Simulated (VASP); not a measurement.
A run of VASP 6.6.1:

The input INCAR:

```
  PREC = Accurate
  ENCUT = 520
  EDIFF = 1E-6
  ISMEAR = 0
  SIGMA = 0.1
  LREAL = F
  LASPH = T
  NELM = 100
  ALGO = Normal
  ISIF = 2
  LWAVE = F
  LCHARG = T
  LDIPOL = T
  IDIPOL = 3
  DIPOL = 0.5 0.5 0.338
  GGA = PE
  LELF = T
  LVHAR = T
  LVACPOTAV = T
  NBANDS = 42
```

Contents of KPOINTS:

```
Automatic mesh
0
Gamma
  6 6 1
```

The input POSCAR:

```
Ta6H
1.0
    4.6937283341      0.0000000000      0.0000000000
   -2.3468641670      4.0648879758      0.0000000000
    0.0000000000      0.0000000000     19.9881921123
Ta H
6 1
Direct
    0.6666666667      0.3333333333      0.2001181486
    0.3333333333      0.6666666667      0.2480516124
    0.0000000000      0.0000000000      0.2959850763
    0.6666666667      0.3333333333      0.3401842451
    0.3333333333      0.6666666667      0.3819724402
    0.0000000000      0.0000000000      0.4246603227
    0.2222222222      0.6666666667      0.4725700501
```

Potentials or basis: VASP PAW PBE potentials, release 64 (Ta_pv, H).

Command:

```console
$ cat potpaw_PBE.64/Ta_pv/POTCAR potpaw_PBE.64/H/POTCAR > POTCAR
$ mpirun -np 1 vasp_std > vasp.out
```

Hardware: 1 thread of Intel(R) Xeon(R) Platinum 8175M CPU @ 2.50GHz (Skylake/Cascade Lake), on a shared host.

Problem. How long does it take, and how much memory?

Solution. It took 21 min on 1 thread of Intel(R) Xeon(R) Platinum 8175M CPU @ 2.50GHz (Skylake/Cascade Lake), with other jobs on the host, peak memory 0.6 GiB. Counts: scf iterations 32, k points 20.
